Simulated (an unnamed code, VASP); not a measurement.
## Two plane-wave programs on AlP7

```
CELL_PARAMETERS angstrom
5.87210 0.00000 0.00000
0.00000 5.87210 0.00000
0.00000 0.00000 5.87210
ATOMIC_POSITIONS crystal
Al 0.00000 0.00000 0.00000
P 0.25262 0.25262 0.25262
P 0.00000 0.50000 0.50000
P 0.50000 0.50000 0.00000
P 0.50000 0.00000 0.50000
P 0.74738 0.25262 0.74738
P 0.74738 0.74738 0.25262
P 0.25262 0.74738 0.74738
```

Change from the starting cell: species swapped into the Si7Ge type (P-43m, No. 215).

Alike in both runs: task relaxation of cell and atoms; functional PBE; k mesh 4 × 4 × 4; occupations gaussian, width 0.1 eV; no spin polarisation.

```csv
,VASP,unnamed code
version,VASP 6.6.1,unnamed code
potentials or method,"VASP PAW PBE potentials, release 64 (Al, P), cutoff 600 eV","scalar-relativistic, plane waves, PAW"
valence electrons in the cell,38,38
```

The unnamed code gave:

- gap on the k mesh at the Fermi level, each at its own relaxed structure (eV): none
- relaxed volume (Å³/atom): 20.03
- relaxed cell length with the largest relative difference (Å): 5.431

Q: Estimate VASP's values.

A: gap on the k mesh at the Fermi level, each at its own relaxed structure (eV): none; relaxed volume (Å³/atom): 20.08; relaxed cell length with the largest relative difference (Å): 5.436.

A gap of «none» marks a metal or a gap that the smearing closes.

Noted on VASP's run: the volume moved by over 15 %.

Time and hardware:

|  | VASP | unnamed code |
| --- | --- | --- |
| wall time | not given | 32 s |
| run on | 1 core | 1 thread |
| processor | Intel Xeon 6975P-C (Granite Rapids) | Arm Neoverse V1 |
| launch command | `mpirun -np 1 vasp_std > vasp.out` | `dft run input.yaml --threads 1 --pin off --max-ram 2048MiB --backend cpu --events-out ev --progress --plain --runs-dir out` |

Each time is that of a single run on a shared host, so it is rough. The unnamed code's time covers its whole relaxation, of 6 steps. The unnamed code was a development build.
